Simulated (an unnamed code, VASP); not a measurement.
One calculation of Zr2NbTe4, two programs

INCAR

```
PREC = Accurate
ENCUT = 500
EDIFF = 1E-7
ISMEAR = 0
SIGMA = 0.2
LREAL = F
LASPH = T
NELM = 120
ALGO = Normal
ISIF = 3
LWAVE = F
LCHARG = F
GGA = PE
IBRION = 2
NSW = 36
EDIFFG = -0.08
GGA_COMPAT = F
NELMIN = 4
```

File KPOINTS:

```
regular mesh
0
Gamma
  3 3 3
```

POSCAR

```
Zr2NbTe4
1.0
    0.0000000000      4.5821926800      4.5821926800
    4.5821926800      0.0000000000      4.5821926800
    4.5821926800      4.5821926800      0.0000000000
Zr Nb Te
2 1 4
Direct
    0.2500000000      0.2500000000      0.2500000000
    0.0000000000      0.0000000000      0.0000000000
    0.5000000000      0.5000000000      0.5000000000
    0.6420231800      0.6420231800      0.6420231800
    0.6420231800      0.6420231800      0.0739304500
    0.6420231800      0.0739304500      0.6420231800
    0.0739304500      0.6420231800      0.6420231800
```

Input for the unnamed code:

```yaml
crystal:
  lattice:
    - [0.0, 4.58219268, 4.58219268]
    - [4.58219268, 0.0, 4.58219268]
    - [4.58219268, 4.58219268, 0.0]
  atoms:
    - { symbol: Zr, position: [0.25, 0.25, 0.25] }
    - { symbol: Zr, position: [0.0, 0.0, 0.0] }
    - { symbol: Nb, position: [0.5, 0.5, 0.5] }
    - { symbol: Te, position: [0.64202318, 0.64202318, 0.64202318] }
    - { symbol: Te, position: [0.64202318, 0.64202318, 0.07393045] }
    - { symbol: Te, position: [0.64202318, 0.07393045, 0.64202318] }
    - { symbol: Te, position: [0.07393045, 0.64202318, 0.64202318] }
basis:
  ecutwfc: 420
kpoints:
  mp_grid: { grid: [3, 3, 3] }
hamiltonian:
  xc: pbe
scf:
  occupations: { method: gaussian, width: 0.2 }
  lower_state_search: "off"
output:
  forces: true
  stress: true
  eigenvalues: true
relax:
  adjacent_minimum: "off"
  f_tol: 0.08
  max_steps: 16
  cell: { stress_tol: 0.8 }
```

Alike in both runs: task relaxation of cell and atoms; functional PBE; k mesh 3 × 3 × 3; occupations gaussian, width 0.2 eV; no spin polarisation.

|  | VASP | unnamed code |
| --- | --- | --- |
| version | VASP 6.6.1 | unnamed code |
| potentials or method | VASP PAW PBE potentials, release 64 (Zr_sv, Nb_sv, Te), cutoff 500 eV | scalar-relativistic, plane waves, PAW |
| valence electrons in the cell | 61 | 101 |

|  | VASP | unnamed code | unnamed code less VASP |
| --- | --- | --- | --- |
| gap on the k mesh at the Fermi level, each at its own relaxed structure (eV) | none | none | - |
| relaxed volume (Å³/atom) | 38.95 | 38.91 | -0.037 |
| relaxed length of the cell vector where the two differ most in proportion (Å) | 7.278 | 7.276 | -0.0023 |

A gap of «none» marks a metal or a gap that the smearing closes. VASP's potentials hold 61 valence electrons a cell and the unnamed code's 101, so a difference there can come from the potentials and not from the codes.

The k mesh is coarse, so the values compare programs but aren't converged. Spin-orbit coupling is off throughout. Noted on VASP's run: the volume moved by over 15 %.

Cost of the runs:

- unnamed code: 29 s of wall time on 1 thread of an AMD EPYC 7R43 (Zen 3), started by `dft run input.yaml --threads 1 --pin off --max-ram 2560MiB --backend cpu --events-out ev --progress --plain --runs-dir out`.

Each time is that of a single run on a shared host, so it is rough. The unnamed code's time covers its whole relaxation, of 6 steps. The unnamed code was a development build. These times show the scale of the cost.
